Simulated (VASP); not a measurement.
# MgSe (lda) (F-43m) in VASP: a series of runs

The runs below take MgSe (lda) through single point, with LDA.

All numbers are computed with VASP 6.6.1; they aren't measurements. Logs are shortened: lines on timing, memory, paths and dates and some standing lists are left out, and cuts for length are marked.

### Step 1. The cell of the first run

The structure is cubic, space group F-43m (No. 216). Conventional cell: a = 5.910 Å, b = 5.910 Å, c = 5.910 Å, α = 90.00°, β = 90.00°, γ = 90.00°. Mg (site symmetry -43m) has 4 Se at 2.56 Å within 3.4 Å. Se (site symmetry -43m) has 4 Mg at 2.56 Å within 3.4 Å.

### Step 2. Single point, LDA

INCAR reads:

```
SYSTEM = MgSe
  ALGO = Normal
  EDIFF = 1E-6
  ENCUT = 600
  GGA = CA
  GGA_COMPAT = .False.
  ISIF = 2
  ISMEAR = 0
  LASPH = .True.
  LCHARG = .False.
  LREAL = .False.
  LWAVE = .False.
  NBANDS = 11
  NELM = 120
  PREC = Accurate
  SIGMA = 0.1
```

KPOINTS reads:

```
k-points
0
Gamma
  6 6 6
  0 0 0
```

POSCAR reads:

```
MgSe
1.0
    0.0000000000      2.9550000000      2.9550000000
    2.9550000000      0.0000000000      2.9550000000
    2.9550000000      2.9550000000      0.0000000000
Mg Se
1 1
Direct
    0.0000000000      0.0000000000      0.0000000000
    0.2500000000      0.2500000000      0.2500000000
```

Potentials or basis: VASP PAW LDA potentials, release 64 (Mg, Se).

The run is started by

```
$ cat potpaw_LDA.64/Mg/POTCAR potpaw_LDA.64/Se/POTCAR > POTCAR
$ mpirun -np 1 vasp_std > vasp.out
```

OUTCAR:

```text
SYSTEM = MgSe
   EDIFF = 1E-6
   ENCUT = 600
   GGA = CA
   ISIF = 2
   ISMEAR = 0
   LASPH = .True.
   LREAL = .False.
   NELM = 120
   PREC = Accurate

 ion  position               nearest neighbor table
   1  0.000  0.000  0.000-   2 2.56   2 2.56   2 2.56   2 2.56
   2  0.250  0.250  0.250-   1 2.56   1 2.56   1 2.56   1 2.56

  LATTYP: Found a face centered cubic cell.
 ALAT       =     5.9100000000

  Lattice vectors:

 A1 = (   0.0000000000,   2.9550000000,   2.9550000000)
 A2 = (   2.9550000000,   0.0000000000,   2.9550000000)
 A3 = (   2.9550000000,   2.9550000000,   0.0000000000)

Analysis of symmetry for initial positions (statically):
=====================================================================
 Subroutine PRICEL returns:
 Original cell was already a primitive cell.

 Routine SETGRP: Setting up the symmetry group for a
 face centered cubic supercell.

 Subroutine GETGRP returns: Found 24 space group operations
 (whereof 24 operations were pure point group operations)
 out of a pool of 48 trial point group operations.

The static configuration has the point symmetry T_d .

Analysis of symmetry for dynamics (positions and initial velocities):
=====================================================================
 Subroutine PRICEL returns:
 Original cell was already a primitive cell.

 Routine SETGRP: Setting up the symmetry group for a
 face centered cubic supercell.

 Subroutine GETGRP returns: Found 24 space group operations
 (whereof 24 operations were pure point group operations)
 out of a pool of 48 trial point group operations.

The dynamic configuration has the point symmetry T_d .

 Subroutine INISYM returns: Found 24 space group operations
 (whereof 24 operations are pure point group operations),
 and found     1 'primitive' translations

----------------------------------------------------------------------------------------

                                     Primitive cell

  volume of cell :      51.6063

  direct lattice vectors                    reciprocal lattice vectors
     0.000000000  2.955000000  2.955000000    -0.169204738  0.169204738  0.169204738
     2.955000000  0.000000000  2.955000000     0.169204738 -0.169204738  0.169204738
     2.955000000  2.955000000  0.000000000     0.169204738  0.169204738 -0.169204738

  length of vectors
     4.179001077  4.179001077  4.179001077     0.293071203  0.293071203  0.293071203

  position of ions in fractional coordinates (direct lattice)
     0.000000000  0.000000000  0.000000000
     0.250000000  0.250000000  0.250000000

  ion indices of the primitive-cell ions
   primitive index   ion index
                 1           1
                 2           2

----------------------------------------------------------------------------------------

 KPOINTS: k-points

Automatic generation of k-mesh.
 Grid dimensions read from file:
 generate k-points for:    6    6    6

 Generating k-lattice:

  Cartesian coordinates                     Fractional coordinates (reciprocal lattice)
    -0.028200790  0.028200790  0.028200790     0.166666667  0.000000000  0.000000000
     0.028200790 -0.028200790  0.028200790     0.000000000  0.166666667  0.000000000
     0.028200790  0.028200790 -0.028200790     0.000000000  0.000000000  0.166666667

  Length of vectors
     0.048845200  0.048845200  0.048845200

  Shift w.r.t. Gamma in fractional coordinates (k-lattice)
     0.000000000  0.000000000  0.000000000

 Subroutine IBZKPT returns following result:
 ===========================================

 Found     16 irreducible k-points:

 Following reciprocal coordinates:
            Coordinates               Weight
  0.000000  0.000000  0.000000      1.000000
  0.166667  0.000000  0.000000      8.000000
  0.333333  0.000000  0.000000      8.000000
  0.500000  0.000000  0.000000      4.000000
  0.166667  0.166667  0.000000      6.000000
  0.333333  0.166667  0.000000     24.000000
[... 8 lines left out ...]
 -0.333333  0.333333  0.166667     24.000000
 -0.333333  0.500000  0.166667     12.000000
   k-points           NKPTS =     16   k-points in BZ     NKDIM =     16   number of bands    NBANDS=     11
   number of dos      NEDOS =    301   number of ions     NIONS =      2
   total plane-waves  NPLWV =  46656
   dimension x,y,z NGX =    36 NGY =   36 NGZ =   36
   dimension x,y,z NGXF=    72 NGYF=   72 NGZF=   72
   ions per type =               1   1
   NGX,Y,Z   is equivalent  to a cutoff of  14.32, 14.32, 14.32 a.u.
   NGXF,Y,Z  is equivalent  to a cutoff of  28.64, 28.64, 28.64 a.u.
 SYSTEM =  MgSe
   PREC   = accura    normal or accurate (medium, high low for compatibility)
   ISTART =      0    job   : 0-new  1-cont  2-samecut
   ICHARG =      2    charge: 1-file 2-atom 10-const
   ISPIN  =      1    spin polarized calculation?
   LNONCOLLINEAR =      F non collinear calculations
   LSORBIT =      F    spin-orbit coupling
   LASPH  =      T    aspherical Exc in radial PAW
   ENCUT  =  600.0 eV  44.10 Ry    6.64 a.u.   8.35  8.35  8.35*2*pi/ulx,y,z
   NELM   =    120;   NELMIN=  2; NELMDL= -5     # of ELM steps
   EDIFF  = 0.1E-05   stopping-criterion for ELM
   LREAL  =      F    real-space projection
   EDIFFG = 0.1E-04   stopping-criterion for IOM
   NSW    =      0    number of steps for IOM
   IBRION =     -1    ionic relax: 0-MD 1-quasi-New 2-CG
   NFREE  =      0    steps in history (QN), initial steepest desc. (CG)
   ISIF   =      2    stress and relaxation
   ISYM   =      2    0-nonsym 1-usesym 2-fastsym
   POTIM  = 0.5000    time-step for ionic-motion
   TEBEG  =    0.0;   TEEND  =   0.0 temperature during run
   PSTRESS=    0.0 pullay stress
   NELECT =       8.0000    total number of electrons
   NUPDOWN=      -1.0000    fix difference up-down
   EMIN   =  10.00;   EMAX   =-10.00  energy-range for DOS
   EFERMI =   0.00;   METHOD = LEGACY
   ISMEAR =     0;   SIGMA  =   0.10  broadening in eV -4-tet -1-fermi 0-gaus
   EFERMI_NEDOS =   21; number of points for ismear=-14 and -15
   IALGO  =     38    algorithm
   IMIX   =      4    mixing-type and parameters
     AMIX     =   0.40;   BMIX     =  1.00
     AMIX_MAG =   1.60;   BMIX_MAG =  1.00
  volume/ion in A,a.u.               =      25.80       174.13
  Fermi-wavevector in a.u.,A,eV,Ry     =   0.879436  1.661892 10.522839  0.773407
  Thomas-Fermi vector in A             =   1.999659
   LORBIT       =      0    0 simple, 1 ext, 2 COOP (PROOUT), +10 PAW based schemes
   GGA     = CA    functional components
   LHFCALC =     F    Hartree Fock is set to
   AEXX    =    0.0000 exact exchange contribution
   IVDW    =     0    specifies the selected vdW correction
   LEPSILON=     F    determine dielectric tensor
   LRPA    =     F    only Hartree local field effects (RPA)
 non-spin polarized calculation
 Gauss-broadening in eV      SIGMA  =   0.10
  energy-cutoff  :      600.00
  volume of cell :       51.61
 maximum number of plane-waves:      1759
 NGX is ok and might be reduce to    36
   NGX = 17   NGY = 17   NGZ = 17

 number of electron       8.0000000 magnetization

 Free energy of the ion-electron system (eV)
  ---------------------------------------------------
  ext. energy  EPLUGINS =         0.00000000
  ---------------------------------------------------
  free energy    TOTEN  =        -8.46547465 eV

  energy without entropy =       -8.46547465  energy(sigma->0) =       -8.46547465

 E-fermi :   1.1111     XC(G=0):  -8.5860

 val. band max:        0.6839628897   @ k =   0.0000   0.0000   0.0000
 cond. band min:       3.1631943669   @ k =   0.0000   0.0000   0.0000
 fundamental gap:      2.4792314771
 Fermi energy:         1.1111417706

 k-point     1 :       0.0000    0.0000    0.0000
  band No.  band energies     occupation
      1     -11.0192      2.00000
      2       0.6840      2.00000
      3       0.6840      2.00000
      4       0.6840      2.00000
      5       3.1632      0.00000
      6       7.7142      0.00000
      7       7.7142      0.00000
      8       7.7142      0.00000
      9      10.9689      0.00000
     10      10.9689      0.00000
     11      12.1818      0.00000

 k-point     2 :       0.1667    0.0000    0.0000
  band No.  band energies     occupation
      1     -10.8877      2.00000
      2      -0.5572      2.00000
      3       0.5788      2.00000
      4       0.5788      2.00000
      5       4.2832      0.00000
      6       7.5180      0.00000
      7       7.9726      0.00000
      8       7.9726      0.00000
      9      10.2350      0.00000
     10      10.2350      0.00000
     11      11.9056      0.00000

 k-point     3 :       0.3333    0.0000    0.0000
  band No.  band energies     occupation
      1     -10.5970      2.00000
      2      -2.0474      2.00000
      3       0.3906      2.00000
      4       0.3906      2.00000
      5       4.8321      0.00000
      6       7.7768      0.00000
      7       7.7768      0.00000
      8       8.2852      0.00000
      9      11.0992      0.00000
     10      11.0992      0.00000
     11      11.2745      0.00000

 k-point     4 :       0.5000    0.0000    0.0000
  band No.  band energies     occupation
      1     -10.4343      2.00000
      2      -2.6456      2.00000
      3       0.3056      2.00000
      4       0.3056      2.00000
      5       4.7665      0.00000
      6       7.5176      0.00000
      7       7.5176      0.00000
      8       8.7379      0.00000
      9      12.1259      0.00000
     10      13.5093      0.00000
     11      13.5093      0.00000
[... 127 lines left out ...]
 k-point    14 :       0.5000    0.3333    0.1667
  band No.  band energies     occupation
      1     -10.3988      2.00000
      2      -1.9836      2.00000
      3      -0.7717      2.00000
      4      -0.1039      2.00000
      5       5.7562      0.00000
      6       6.8458      0.00000
      7       7.3929      0.00000
      8       9.7836      0.00000
      9      10.5657      0.00000
     10      12.9063      0.00000
     11      14.3973      0.00000

 k-point    15 :      -0.3333    0.3333    0.1667
  band No.  band energies     occupation
      1     -10.2885      2.00000
      2      -2.0876      2.00000
      3      -1.1406      2.00000
      4      -0.3223      2.00000
      5       5.8888      0.00000
      6       6.8268      0.00000
      7       8.4416      0.00000
      8       9.2571      0.00000
      9      10.6879      0.00000
     10      12.7321      0.00000
     11      14.3569      0.00000

 k-point    16 :      -0.3333    0.5000    0.1667
  band No.  band energies     occupation
      1     -10.2386      2.00000
      2      -2.0643      2.00000
      3      -1.0184      2.00000
      4      -0.7102      2.00000
      5       5.1050      0.00000
      6       6.7126      0.00000
      7       9.0522      0.00000
      8       9.4811      0.00000
      9      12.0411      0.00000
     10      13.5653      0.00000
     11      14.2487      0.00000

------------------------ aborting loop because EDIFF is reached ----------------------------------------

  FORCE on cell =-STRESS in cart. coord.  units (eV):
  Direction    XX          YY          ZZ          XY          YZ          ZX
  --------------------------------------------------------------------------------------
  -------------------------------------------------------------------------------------
  Total       -0.3540142     -0.3540142     -0.3540142      0.0000000      0.0000000      0.0000000
  in kB      -10.9907878    -10.9907878    -10.9907878      0.0000000      0.0000000      0.0000000
  external PRESSURE =     -10.9907878 kB  Pullay stress =       0.0000000 kB

 VOLUME and BASIS-vectors are now :
 -----------------------------------------------------------------------------
  energy-cutoff  :      600.00
  volume of cell :       51.61
      direct lattice vectors                 reciprocal lattice vectors
     0.000000000  2.955000000  2.955000000    -0.169204738  0.169204738  0.169204738
     2.955000000  0.000000000  2.955000000     0.169204738 -0.169204738  0.169204738
     2.955000000  2.955000000  0.000000000     0.169204738  0.169204738 -0.169204738

 POSITION                                       TOTAL-FORCE (eV/Angst)
 -----------------------------------------------------------------------------------
      0.00000      0.00000      0.00000        -0.000000     -0.000000     -0.000000
      1.47750      1.47750      1.47750         0.000000      0.000000      0.000000
 -----------------------------------------------------------------------------------
    total drift:                                0.000000      0.000000      0.000000

  FREE ENERGIE OF THE ION-ELECTRON SYSTEM (eV)
  ---------------------------------------------------
  free  energy   TOTEN  =        -8.4654746508 eV

  energy  without entropy=       -8.4654746508  energy(sigma->0) =       -8.46547465
```

Run time: 20 s. Hardware: 1 thread of Intel Xeon 8259CL, shared host; peak memory 0.17 GiB.

What came out:

| Quantity | Value |
| --- | --- |
| Free energy | -8.4655 eV |
| Pressure | -1.1 GPa |
| Band gap on the k mesh | 2.48 eV, direct |

Levels at points of the mesh, in eV from the valence-band top:
| k point | band 1 | band 2 | band 3 | band 4 | band 5 | band 6 | band 7 | band 8 |
| --- | --- | --- | --- | --- | --- | --- | --- | --- |
| (0.00, 0.00, 0.00) | -11.70 | 0.00 | 0.00 | 0.00 | 2.48 | 7.03 | 7.03 | 7.03 |
| (0.50, 0.00, 0.00) | -11.12 | -3.33 | -0.38 | -0.38 | 4.08 | 6.83 | 6.83 | 8.05 |
| (0.50, 0.50, 0.00) | -10.93 | -3.04 | -1.15 | -1.15 | 3.25 | 4.75 | 10.65 | 11.19 |

### Step 3. Single point, LDA

This run uses another cell than the first one, of 25.30 Å³/atom, 0.981 times its volume.

INCAR reads:

```
SYSTEM = MgSe
  PREC = Accurate
  ENCUT = 600
  EDIFF = 1E-6
  ISMEAR = 0
  SIGMA = 0.02
  LREAL = .FALSE.
  LASPH = .TRUE.
  NELM = 120
  ALGO = Normal
  ISIF = 2
  LWAVE = .FALSE.
  LCHARG = .TRUE.
  GGA = CA
  LELF = .TRUE.
  LVHAR = .TRUE.
  NBANDS = 11
  GGA_COMPAT = .FALSE.
```

KPOINTS reads:

```
Automatic mesh
0
G
  8 8 8
  0 0 0
```

POSCAR reads:

```
MgSe
1.0
    0.0000000000      2.9357681758      2.9357681758
    2.9357681758      0.0000000000      2.9357681758
    2.9357681758      2.9357681758      0.0000000000
Mg Se
1 1
Direct
    0.0000000000      0.0000000000      0.0000000000
    0.2500000000      0.2500000000      0.2500000000
```

Potentials or basis: VASP PAW LDA potentials, release 64 (Mg, Se).

The run is started by

```
$ cat potpaw_LDA.64/Mg/POTCAR potpaw_LDA.64/Se/POTCAR > POTCAR
$ mpirun -np 1 vasp_std > vasp.out
```

Wall time 30 s (1 thread of Intel Xeon 8259CL, shared host); peak memory 0.18 GiB.

The run converged. Its results:

```yaml
Free_energy: -8.4706 eV
Pressure: -0.2 GPa
Band_gap_on_the_k_mesh: 2.57 eV, direct
```

Levels at points of the mesh, in eV from the valence-band top:
| k point | band 1 | band 2 | band 3 | band 4 | band 5 | band 6 | band 7 | band 8 | band 9 |
| --- | --- | --- | --- | --- | --- | --- | --- | --- | --- |
| (0.00, 0.00, 0.00) | -11.77 | 0.00 | 0.00 | 0.00 | 2.57 | 7.08 | 7.08 | 7.08 | 10.33 |
| (0.50, 0.00, 0.00) | -11.16 | -3.40 | -0.39 | -0.39 | 4.15 | 6.86 | 6.86 | 8.13 | 11.58 |
| (0.50, 0.50, 0.00) | -10.96 | -3.10 | -1.18 | -1.18 | 3.23 | 4.78 | 10.83 | 11.33 | 11.33 |

As with any semilocal functional, this LDA gap is likely too small.

### Step 4. Single point, LDA

This run uses another cell than the first one, of 25.30 Å³/atom, 0.981 times its volume.

INCAR reads:

```
PREC = Accurate ; ENCUT = 600
EDIFF = 1E-6 ; ISMEAR = 0
SIGMA = 0.01 ; LREAL = F
LASPH = T ; NELM = 120
ALGO = Normal ; ISIF = 2
LWAVE = F ; LCHARG = T
GGA = CA ; LELF = T
LVHAR = T ; NBANDS = 11
GGA_COMPAT = F
```

KPOINTS reads:

```
regular mesh
0
Gamma
  8 8 8
```

POSCAR is that of step 3.

The run is started by

```
$ cat potpaw_LDA.64/Mg/POTCAR potpaw_LDA.64/Se/POTCAR > POTCAR
$ mpirun -np 1 vasp_std > vasp.out
```

Run time: 28 s. Hardware: 1 thread of Intel Xeon 8259CL, shared host; peak memory 0.18 GiB.

The run converged. Its results:

* Free energy: -8.4706 eV
* Pressure: -0.2 GPa
* Band gap on the k mesh: 2.57 eV, direct

Levels at points of the mesh, in eV from the valence-band top:
```csv
k point,band 1,band 2,band 3,band 4,band 5,band 6,band 7,band 8,band 9
"(0.00, 0.00, 0.00)",-11.77,0.00,0.00,0.00,2.57,7.08,7.08,7.08,10.33
"(0.50, 0.00, 0.00)",-11.16,-3.40,-0.39,-0.39,4.15,6.86,6.86,8.13,11.58
"(0.50, 0.50, 0.00)",-10.96,-3.10,-1.18,-1.18,3.23,4.78,10.83,11.33,11.33
```

[end of part 1 of 2]
